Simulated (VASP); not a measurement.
SiH24C40: single point with LDA

The system is SiH24C40, a slab with vacuum.

```
H C Si
1.0
     5.04874    0.00000    0.00000
     0.00000   10.09749    0.00000
     0.00000    0.00000   18.19556
H C Si
24 40 1
Cartesian
  2.1598 0.0000 1.0000
  0.3646 0.0000 1.0000
  4.6842 0.0000 1.0000
  2.8890 0.0000 1.0000
  2.1598 2.5244 1.0000
  0.3646 2.5244 1.0000
  4.6842 2.5244 1.0000
  2.8890 2.5244 1.0000
  2.1598 5.0487 1.0000
  0.3646 5.0487 1.0000
  4.6842 5.0487 1.0000
  2.8890 5.0487 1.0000
  2.1598 7.5731 1.0000
  0.3646 7.5731 1.0000
  4.6842 7.5731 1.0000
  2.8890 7.5731 1.0000
  1.2740 2.5436 6.1013
  3.7721 2.5431 6.1012
  1.2646 5.0627 6.1107
  3.7839 5.0622 6.1107
  1.2479 7.5260 6.1193
  3.8015 7.5249 6.1192
  2.5180 11.0828 7.7011
  2.5178 8.7410 7.1231
  1.2622 0.0000 1.6347
  3.7866 0.0000 1.6347
  1.2622 2.5244 1.6347
  3.7866 2.5244 1.6347
  1.2622 5.0487 1.6347
  3.7866 5.0487 1.6347
  1.2622 7.5731 1.6347
  3.7866 7.5731 1.6347
  1.2622 1.2622 2.5272
  3.7866 1.2622 2.5272
  1.2622 3.7866 2.5272
  3.7866 3.7866 2.5272
  1.2622 6.3109 2.5272
  3.7866 6.3109 2.5272
  1.2622 8.8353 2.5272
  3.7866 8.8353 2.5272
  -0.0001 1.2463 3.3663
  2.5239 1.2792 3.3128
  0.0000 3.7826 3.4721
  2.5243 3.7927 3.4679
  0.0000 6.3057 3.3351
  2.5244 6.3137 3.3373
  0.0000 8.8272 3.4995
  2.5243 8.8407 3.4616
  -0.0011 0.0669 4.3868
  2.5235 0.1133 4.2281
  -0.0006 2.4323 4.3013
  2.5237 2.4515 4.2841
  0.0000 5.1281 4.2958
  2.5243 5.1348 4.2947
  0.0000 7.4737 4.3002
  2.5244 7.4872 4.3064
  1.3058 0.4576 5.1369
  3.7404 0.4575 5.1370
  1.2707 2.0924 5.0919
  3.7763 2.0923 5.0917
  1.2624 5.4930 5.0936
  3.7862 5.4926 5.0935
  1.2588 7.1091 5.0998
  3.7901 7.1086 5.0995
  2.5229 10.1217 6.5438
```

```yaml
Program: VASP 6.6.1
Task: single point
Functional: LDA
Potentials_or_basis: VASP PAW LDA potentials, release 64 (H, C, Si)
Cutoff: 520 eV
k_mesh: 2 × 1 × 1
Occupations: fermi-dirac, width 0.02 eV
Spin: no spin polarisation
```

```
Largest force          : 9.048 eV/Å
Band gap on the k mesh : 2.13 eV
```

Forces on the atoms (eV/Å):
```
H   -9.040 -0.052  0.079
H    9.045 -0.038  0.083
H   -9.045 -0.038  0.083
H    9.040 -0.052  0.079
H   -9.045  0.005  0.104
H    9.043  0.077  0.058
H   -9.043  0.077  0.058
H    9.045  0.005  0.104
H   -9.048 -0.054  0.082
H    9.044 -0.036  0.081
H   -9.044 -0.036  0.082
H    9.048 -0.054  0.082
H   -9.042  0.059  0.090
H    9.043  0.042  0.074
H   -9.043  0.042  0.074
H    9.042  0.058  0.090
H    0.002  0.019  0.042
H    0.004  0.022  0.043
H    0.001 -0.020  0.047
H    0.000 -0.018  0.044
H   -0.001  0.018  0.047
H   -0.002  0.023  0.050
H    0.009  0.018  0.009
H    0.010 -0.007  0.008
C   -0.079 -0.141  1.393
C    0.078 -0.140  1.393
C   -0.231  0.151  1.355
C    0.229  0.150  1.355
C   -0.004 -0.138  1.330
C    0.003 -0.138  1.331
C   -0.083  0.136  1.387
C    0.081  0.136  1.387
C   -0.376 -0.054 -3.346
C    0.359 -0.052 -3.342
C   -0.019  0.016  0.045
C    0.018  0.017  0.046
C    0.013 -0.005 -3.412
C   -0.012 -0.004 -3.411
C   -0.109  0.040  0.293
C    0.107  0.040  0.292
C   -0.016 -0.010 -0.021
C    0.014  0.008 -0.032
C   -0.006 -0.006  0.010
C   -0.003 -0.003  0.009
C    0.001  0.005 -0.012
C   -0.001  0.001 -0.022
C   -0.010  0.010  0.010
C   -0.001 -0.006  0.023
C    0.015 -0.028  0.012
C   -0.001 -0.036  0.003
C    0.000  0.041  0.008
C    0.002  0.045  0.002
C    0.000 -0.040  0.014
C    0.000 -0.046  0.013
C    0.002  0.038  0.008
C   -0.001  0.045  0.001
C   -0.017 -0.028  0.055
C    0.039 -0.028  0.055
C   -0.003 -0.004  0.026
C    0.007  0.000  0.029
C    0.000 -0.011  0.029
C    0.002 -0.009  0.028
C    0.003  0.000  0.014
C   -0.004  0.007  0.024
Si  -0.019 -0.019  0.019
```

Levels at points of the mesh, in eV from the valence-band top:
```
           k point  band 91  band 92  band 93  band 94  band 95  band 96  band 97  band 98
(0.00, 0.00, 0.00)    -0.45    -0.21    -0.04     0.00     2.13     2.46     2.91     3.04
(0.50, 0.00, 0.00)    -2.26    -2.25    -2.17    -1.93     2.21     3.21     3.38     3.38
```

Run time: 15 min on 1 thread of Oxide Virtual Turin-like Processor, with other jobs on the host, peak memory 0.7 GiB.

Caveat: the k points lie up to 0.62 Å⁻¹ apart; there is no dipole correction, which matters where the two faces differ.
